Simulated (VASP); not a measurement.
**As: single point with PBE**

As, a slab with vacuum:

```
As
1.0
     3.68215    0.00000    0.00000
    -1.84107    3.18883    0.00000
     0.00000    0.00000   26.41564
As
2
Direct
  0.33333 0.66667 0.32111
  0.66667 0.33333 0.37196
```

This cell differs from its parent crystal: strain +3.0%.

```yaml
Program: VASP 6.6.1
Task: single point
Functional: PBE
Potentials_or_basis: VASP PAW PBE potentials, release 64 (As)
Cutoff: 520 eV
k_mesh: 12 × 12 × 1
Occupations: fermi-dirac, width 0.02 eV
Spin: no spin polarisation
```

```json
{
  "Largest force": "0.419 eV/Å",
  "Band gap on the k mesh": "1.61 eV (least direct gap 1.71 eV)"
}
```

Forces in eV/Å, atoms in the order of the input:
```
As   0.000  0.000 -0.419
As   0.000  0.000  0.419
```

Levels at points of the mesh, in eV from the valence-band top:
```tsv
k point	band 2	band 3	band 4	band 5	band 6	band 7	band 8	band 9
(0.00, 0.00, 0.00)	-6.80	-0.16	-0.16	-0.09	1.61	3.44	3.44	5.10
(0.50, 0.00, 0.00)	-8.97	-3.08	-1.91	-1.23	1.97	3.54	4.66	6.58
```

Wall time 84 s on 1 thread of Intel(R) Xeon(R) 6975P-C (Granite Rapids) (shared host), peak memory 0.36 GiB.

Caveat: the cell differs from its parent crystal (strain +3.0%).
